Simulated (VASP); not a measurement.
# ZnO (P6_3mc) in VASP: a series of runs

Runs on ZnO. Level: PBE. Tasks: relaxation of the atoms, single point.

All numbers are computed with VASP 6.6.1; they aren't measurements. Logs are shortened: lines on timing, memory, paths and dates and some standing lists are left out, and cuts for length are marked.

### Step 1. The cell of the first run

It takes space group P6_3mc (No. 186, hexagonal). The conventional cell has a = 3.279 Å, b = 3.279 Å, c = 5.611 Å, α = 90.00°, β = 90.00°, γ = 120.00°. Within 2.7 Å of Zn (site symmetry 3m) lie 4 O at 2.03 to 2.08 Å. O (site symmetry 3m) has 4 Zn at 2.03 to 2.08 Å within 2.7 Å.

### Step 2. Relaxation of the atoms, PBE (strain along c alone, the other axes held: +6.0 %)

INCAR

```
PREC     = Accurate       # precision mode
ENCUT    = 520            # plane-wave cutoff, eV
EDIFF    = 1E-6           # SCF threshold, eV
ISMEAR   = 0              # smearing method
SIGMA    = 0.02           # smearing width, eV
LREAL    = F              # projectors in reciprocal space
LASPH    = T              # aspherical terms in the spheres
NELM     = 80             # most SCF steps
ALGO     = Normal         # electronic algorithm
ISIF     = 2              # what is computed and relaxed
LWAVE    = F              # write WAVECAR
LCHARG   = F              # write CHGCAR
GGA      = PE             # functional
IBRION   = 2              # ionic algorithm
NSW      = 60             # ionic steps
EDIFFG   = -0.008         # ionic threshold
```

KPOINTS

```
regular mesh
0
Gamma
  12 12 6
```

POSCAR

```
ZnO
1.0
    3.2793907632      0.0000000000      0.0000000000
   -1.6396953816      2.8400357098      0.0000000000
    0.0000000000      0.0000000000      5.6108271595
Zn O
2 2
Direct
    0.6666666667      0.3333333333      0.5045691826
    0.3333333333      0.6666666667      0.0045691826
    0.6666666667      0.3333333333      0.8757408174
    0.3333333333      0.6666666667      0.3757408174
```

Potentials or basis: VASP PAW PBE potentials, release 64 (Zn, O).

Run with:

```sh
> cat potpaw_PBE.64/Zn/POTCAR potpaw_PBE.64/O/POTCAR > POTCAR
> mpirun -np 1 vasp_std > vasp.out
```

OUTCAR:

```text
PREC = Accurate
   ENCUT = 520
   EDIFF = 1E-6
   ISMEAR = 0
   LREAL = F
   LASPH = T
   NELM = 80
   ISIF = 2
   GGA = PE
   IBRION = 2
   NSW = 60
   EDIFFG = -0.008

 ion  position               nearest neighbor table
   1  0.667  0.333  0.505-   4 2.03   4 2.03   4 2.03   3 2.08
   2  0.333  0.667  0.005-   3 2.03   3 2.03   3 2.03   4 2.08
   3  0.667  0.333  0.876-   2 2.03   2 2.03   2 2.03   1 2.08
   4  0.333  0.667  0.376-   1 2.03   1 2.03   1 2.03   2 2.08

  LATTYP: Found a hexagonal cell.
 ALAT       =     3.2793907632
 C/A-ratio  =     1.7109358307

  Lattice vectors:

 A1 = (   3.2793907632,   0.0000000000,   0.0000000000)
 A2 = (  -1.6396953816,   2.8400357098,   0.0000000000)
 A3 = (   0.0000000000,   0.0000000000,   5.6108271595)

Analysis of symmetry for initial positions (statically):
=====================================================================
 Subroutine PRICEL returns:
 Original cell was already a primitive cell.

 Routine SETGRP: Setting up the symmetry group for a
 hexagonal supercell.

 Subroutine GETGRP returns: Found 12 space group operations
 (whereof  6 operations were pure point group operations)
 out of a pool of 24 trial point group operations.

The static configuration has the point symmetry C_3v.
 The point group associated with its full space group is C_6v.

Analysis of symmetry for dynamics (positions and initial velocities):
=====================================================================
 Subroutine PRICEL returns:
 Original cell was already a primitive cell.

 Routine SETGRP: Setting up the symmetry group for a
 hexagonal supercell.

 Subroutine GETGRP returns: Found 12 space group operations
 (whereof  6 operations were pure point group operations)
 out of a pool of 24 trial point group operations.

The dynamic configuration has the point symmetry C_3v.
 The point group associated with its full space group is C_6v.

 Subroutine INISYM returns: Found 12 space group operations
 (whereof  6 operations are pure point group operations),
 and found     1 'primitive' translations

----------------------------------------------------------------------------------------

                                     Primitive cell

  volume of cell :      52.2569

  direct lattice vectors                    reciprocal lattice vectors
[... 98 lines left out ...]
   ISYM   =      2    0-nonsym 1-usesym 2-fastsym
   POTIM  = 0.5000    time-step for ionic-motion
   TEBEG  =    0.0;   TEEND  =   0.0 temperature during run
   PSTRESS=    0.0 pullay stress
   NELECT =      36.0000    total number of electrons
   NUPDOWN=      -1.0000    fix difference up-down
   EMIN   =  10.00;   EMAX   =-10.00  energy-range for DOS
   EFERMI =   0.00;   METHOD = LEGACY
   ISMEAR =     0;   SIGMA  =   0.02  broadening in eV -4-tet -1-fermi 0-gaus
   EFERMI_NEDOS =   21; number of points for ismear=-14 and -15
   IALGO  =     38    algorithm
   IMIX   =      4    mixing-type and parameters
     AMIX     =   0.40;   BMIX     =  1.00
     AMIX_MAG =   1.60;   BMIX_MAG =  1.00
  volume/ion in A,a.u.               =      13.06        88.16
  Fermi-wavevector in a.u.,A,eV,Ry     =   1.445865  2.732288 28.443323  2.090525
  Thomas-Fermi vector in A             =   2.563998
   LORBIT       =      0    0 simple, 1 ext, 2 COOP (PROOUT), +10 PAW based schemes
   GGA     = PE    functional components
   LHFCALC =     F    Hartree Fock is set to
   AEXX    =    0.0000 exact exchange contribution
   IVDW    =     0    specifies the selected vdW correction
   LEPSILON=     F    determine dielectric tensor
   LRPA    =     F    only Hartree local field effects (RPA)
 conjugate gradient relaxation of ions
 non-spin polarized calculation
 Gauss-broadening in eV      SIGMA  =   0.02
  energy-cutoff  :      520.00
  volume of cell :       52.26
 maximum number of plane-waves:      1430
   NGX = 13   NGY = 13   NGZ = 21

--------------------------------------- Ionic step        1  -------------------------------------------

 number of electron      36.0000013 magnetization

 Free energy of the ion-electron system (eV)
  ---------------------------------------------------
  ext. energy  EPLUGINS =         0.00000000
  ---------------------------------------------------
  free energy    TOTEN  =       -17.76898254 eV

  energy without entropy =      -17.76898254  energy(sigma->0) =      -17.76898254

------------------------ aborting loop because EDIFF is reached ----------------------------------------

  FORCE on cell =-STRESS in cart. coord.  units (eV):
  Direction    XX          YY          ZZ          XY          YZ          ZX
  --------------------------------------------------------------------------------------
  -------------------------------------------------------------------------------------
  Total       -1.0703158     -1.0703158     -3.6049810      0.0000000     -0.0000000      0.0000000
  in kB      -32.8154722    -32.8154722   -110.5273366      0.0000000     -0.0000000      0.0000000
  external PRESSURE =     -58.7194270 kB  Pullay stress =       0.0000000 kB
[... 63 lines left out ...]
--------------------------------------- Ionic step        3  -------------------------------------------

 number of electron      36.0000005 magnetization

 Free energy of the ion-electron system (eV)
  ---------------------------------------------------
  ext. energy  EPLUGINS =         0.00000000
  ---------------------------------------------------
  free energy    TOTEN  =       -17.77005947 eV

  energy without entropy =      -17.77005947  energy(sigma->0) =      -17.77005947

 E-fermi :   0.5964     XC(G=0): -10.4305

 val. band max:        0.4491266060   @ k =   0.0000   0.0000   0.0000
 cond. band min:       0.9863570819   @ k =   0.0000   0.0000   0.0000
 fundamental gap:      0.5372304758
 Fermi energy:         0.5963738992

 k-point     1 :       0.0000    0.0000    0.0000
  band No.  band energies     occupation
      1     -16.9762      2.00000
      2     -16.4538      2.00000
      3      -4.9630      2.00000
      4      -4.8781      2.00000
      5      -4.8781      2.00000
      6      -4.7693      2.00000
[... 589 lines left out ...]
     21       8.5342      0.00000
     22       9.0654      0.00000

 [... further k-points ...]

------------------------ aborting loop because EDIFF is reached ----------------------------------------

  FORCE on cell =-STRESS in cart. coord.  units (eV):
  Direction    XX          YY          ZZ          XY          YZ          ZX
  --------------------------------------------------------------------------------------
  -------------------------------------------------------------------------------------
  Total       -1.1757027     -1.1757027     -3.5214096      0.0000000     -0.0000000      0.0000000
  in kB      -36.0465939    -36.0465939   -107.9650676      0.0000000     -0.0000000      0.0000000
  external PRESSURE =     -60.0194184 kB  Pullay stress =       0.0000000 kB
[... 19 lines left out ...]
  FREE ENERGIE OF THE ION-ELECTRON SYSTEM (eV)
  ---------------------------------------------------
  free  energy   TOTEN  =       -17.7700594685 eV

  energy  without entropy=      -17.7700594685  energy(sigma->0) =      -17.77005947

 reached required accuracy - stopping structural energy minimisation
```

Run time: 2 min. Hardware: 1 thread of Intel Xeon 8259CL, shared host; peak memory 0.22 GiB.

What came out:

| Quantity | Value |
| --- | --- |
| Free energy | -17.7701 eV |
| Energy gained by relaxing | 0.3 meV/atom |
| Ionic steps | 3 |
| Pressure after relaxing | -6.0 GPa |
| Band gap on the k mesh | 0.54 eV |

Forces in eV/Å, atoms in the order of the input:
```
Zn   0.000  0.000 -0.003
Zn   0.000  0.000 -0.003
O    0.000  0.000  0.003
O    0.000  0.000  0.003
```

Stress tensor (GPa, compression positive):
```
 -3.60   0.00   0.00
  0.00  -3.60   0.00
  0.00   0.00 -10.80
```

The path:
| step | energy change (eV) | largest force (eV/Å) | pressure (GPa) |
| --- | --- | --- | --- |
| 1 | 0.0000 | 0.0651 | -5.87 |
| 2 | -0.0007 | 0.0408 | -5.93 |
| 3 | -0.0011 | 0.0028 | -6.00 |

Final structure:
```
Zn O
1.0
     3.27939    0.00000    0.00000
    -1.63970    2.84004    0.00000
     0.00000    0.00000    5.61083
Zn O
2 2
Direct
  0.66667 0.33333 0.50607
  0.33333 0.66667 0.00607
  0.66667 0.33333 0.87424
  0.33333 0.66667 0.37424
```

Caveat: the cell differs from its parent crystal (strain along c alone, the other axes held: +6.0 %); semilocal functionals underestimate gaps, and a narrow one can read as zero.

### Step 3. Relaxation of the atoms, PBE (strain along c alone, the other axes held: +4.0 %)

INCAR

```
SYSTEM = ZnO
ALGO = Normal
EDIFF = 1E-6
EDIFFG = -0.008
ENCUT = 520
GGA = PE
IBRION = 2
ISIF = 2
ISMEAR = 0
LASPH = .TRUE.
LCHARG = .FALSE.
LREAL = .FALSE.
LWAVE = .FALSE.
NELM = 100
NSW = 60
PREC = Accurate
SIGMA = 0.02
```

KPOINTS

```
k-points
0
G
  12 12 6
  0 0 0
```

POSCAR

```
ZnO
1.0
    3.2793907632      0.0000000000      0.0000000000
   -1.6396953816      2.8400357098      0.0000000000
    0.0000000000      0.0000000000      5.5049624961
Zn O
2 2
Direct
    0.6666666667      0.3333333333      0.5028166864
    0.3333333333      0.6666666667      0.0028166864
    0.6666666667      0.3333333333      0.8774933136
    0.3333333333      0.6666666667      0.3774933136
```

Potentials or basis: VASP PAW PBE potentials, release 64 (Zn, O).

Run with:

```sh
> cat potpaw_PBE.64/Zn/POTCAR potpaw_PBE.64/O/POTCAR > POTCAR
> mpirun -np 1 vasp_std > vasp.out
```

It took 3.1 min on 1 thread of Intel Xeon 8259CL, shared host; peak memory 0.21 GiB.

Results (log left out):

* Free energy: -17.8245 eV
* Energy gained by relaxing: 0.5 meV/atom
* Ionic steps: 3
* Pressure after relaxing: -3.9 GPa
* Largest force after relaxing: 0.003 eV/Å
* Band gap on the k mesh: 0.61 eV

Forces in eV/Å, atoms in the order of the input:
```
Zn   0.000  0.000  0.003
Zn   0.000  0.000  0.003
O    0.000  0.000 -0.003
O    0.000  0.000 -0.003
```

Stress tensor (GPa, compression positive):
```
-2.36  0.00  0.00
 0.00 -2.36  0.00
 0.00  0.00 -7.09
```

Step by step:
```
step  energy change (eV)  largest force (eV/Å)  pressure (GPa)
   1              0.0000                0.0968           -3.78
   2             -0.0014                0.0551           -3.85
   3             -0.0021                0.0033           -3.93
```

Final structure:
```yaml
crystal:
  lattice:
    - [3.27939, 0.00000, 0.00000]
    - [-1.63970, 2.84004, 0.00000]
    - [0.00000, 0.00000, 5.50496]
  atoms:
    - { symbol: Zn, position: [0.66667, 0.33333, 0.50466] }
    - { symbol: Zn, position: [0.33333, 0.66667, 0.00466] }
    - { symbol: O, position: [0.66667, 0.33333, 0.87565] }
    - { symbol: O, position: [0.33333, 0.66667, 0.37565] }
```

Levels at points of the mesh, in eV from the valence-band top:
```csv
k point,band 16,band 17,band 18,band 19,band 20,band 21
"(0.00, 0.00, 0.00)",-0.13,0.00,0.00,0.61,5.07,7.62
"(0.50, 0.00, 0.00)",-1.94,-1.27,-0.71,5.46,6.76,7.15
"(0.00, 0.00, 0.50)",-0.34,-0.34,-0.34,3.20,3.20,9.53
"(0.50, 0.00, 0.50)",-1.40,-1.30,-1.30,5.45,5.45,8.00
```

Caveat: the cell differs from its parent crystal (strain along c alone, the other axes held: +4.0 %); semilocal functionals underestimate gaps, and a narrow one can read as zero.

### Step 4. Single point, PBE

INCAR

```
SYSTEM = ZnO
PREC = Accurate ; ENCUT = 520
EDIFF = 1E-7 ; ISMEAR = 0
SIGMA = 0.02 ; LREAL = .FALSE.
LASPH = .TRUE. ; NELM = 60
ALGO = Normal ; ISIF = 2
LWAVE = .FALSE. ; LCHARG = .FALSE.
GGA = PE ; NBANDS = 26
```

KPOINTS

```
Automatic mesh
0
G
  12 12 6
  0 0 0
```

POSCAR

```
ZnO
1.0
    3.2793907632      0.0000000000      0.0000000000
   -1.6396953816      2.8400357098      0.0000000000
    0.0000000000      0.0000000000      5.6108271595
Zn O
2 2
Direct
    0.6666666667      0.3333333333      0.5056347585
    0.3333333333      0.6666666667      0.0056347585
    0.6666666667      0.3333333333      0.8746752415
    0.3333333333      0.6666666667      0.3746752415
```

Run with:

```sh
> cat potpaw_PBE.64/Zn/POTCAR potpaw_PBE.64/O/POTCAR > POTCAR
> mpirun -np 1 vasp_std > vasp.out
```

Wall time 98 s (1 thread of Intel Xeon Platinum 8488C (Sapphire Rapids), shared host); peak memory 0.22 GiB.

Results (log left out):

```yaml
Free_energy: -17.7700 eV
Pressure: -6.0 GPa
Largest_force: 0.018 eV/Å
Band_gap_on_the_k_mesh: 0.54 eV
```

Forces on the atoms (eV/Å):
```
Zn   0.000  0.000  0.018
Zn   0.000  0.000  0.018
O    0.000  0.000 -0.018
O    0.000  0.000 -0.018
```

Stress tensor (GPa, compression positive):
```
 -3.54   0.00   0.00
  0.00  -3.54   0.00
  0.00   0.00 -10.91
```

Levels at points of the mesh, in eV from the valence-band top:
```tsv
k point	band 14	band 15	band 16	band 17	band 18	band 19	band 20	band 21	band 22	band 23
(0.00, 0.00, 0.00)	-0.63	-0.63	-0.18	0.00	0.00	0.54	5.04	7.40	12.43	12.89
(0.50, 0.00, 0.00)	-3.24	-2.62	-1.83	-1.29	-0.69	5.37	6.71	6.98	8.03	9.86
(0.00, 0.00, 0.50)	-2.38	-0.31	-0.31	-0.31	-0.31	3.11	3.11	9.34	9.34	13.18
(0.50, 0.00, 0.50)	-3.63	-1.43	-1.43	-1.24	-1.24	5.35	5.35	7.89	7.89	10.94
```

Caveat: the stress differs along the axes, from -11 to -4 GPa; semilocal functionals underestimate gaps, and a narrow one can read as zero.

(Part 1 of 2 ends here.)
